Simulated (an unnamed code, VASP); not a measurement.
# One calculation of BP, two programs

```
B P
1.0
    -0.08741    2.29432    2.29432
     2.29432   -0.08741    2.29432
     2.29432    2.29432   -0.08741
B P
1 1
Direct
  0.99886 0.99886 0.99886
  0.25114 0.25114 0.25114
```

Change from the starting cell: epitaxial_111 strain +5.0%.

Alike in both runs: task single point; functional PBE; k mesh 10 × 10 × 10; occupations fermi-dirac, width 0.02 eV; no spin polarisation.

|  | VASP | unnamed code |
| --- | --- | --- |
| version | VASP 6.6.1 | unnamed code |
| potentials or method | VASP PAW PBE potentials, release 64 (B, P) | plane waves, PAW |
| plane-wave cutoff (eV) | 520 | 420 |
| valence electrons in the cell | 8 | 8 |

The unnamed code gave:

- gap on the k mesh at the Fermi level (eV): 1.09
- pressure (GPa): -10.9
- traceless stress, the component that is largest in VASP (GPa): 5.97
- rms of the force components (eV/Å): 0.024

**Question.** Which values does VASP return?

**Answer.** gap on the k mesh at the Fermi level (eV): 1.08; pressure (GPa): -11.1; traceless stress, the component that is largest in VASP (GPa): 5.98; rms of the force components (eV/Å): 0.023.

Atom by atom the forces differ by 0.002 eV/Å (rms over components). With one functional, cell and mesh, what is left measures potentials, basis and numerics.

Run times:

|  | VASP | unnamed code |
| --- | --- | --- |
| wall time | not given | 1.9 s |
| run on | 1 core | 2 threads |
| processor | Intel Xeon 6975P-C (Granite Rapids) | not recorded |
| launch command | `mpirun -np 1 vasp_std > vasp.out` | `dft run input.yaml --threads 2 --pin off --max-ram 2211MiB --backend cpu --events-out ev --progress --plain --runs-dir out` |

Each time is that of a single run on a host shared with other jobs, which can slow it. A run may also have computed things that aren't shown. The unnamed code was a development build. These times show the scale of the cost.
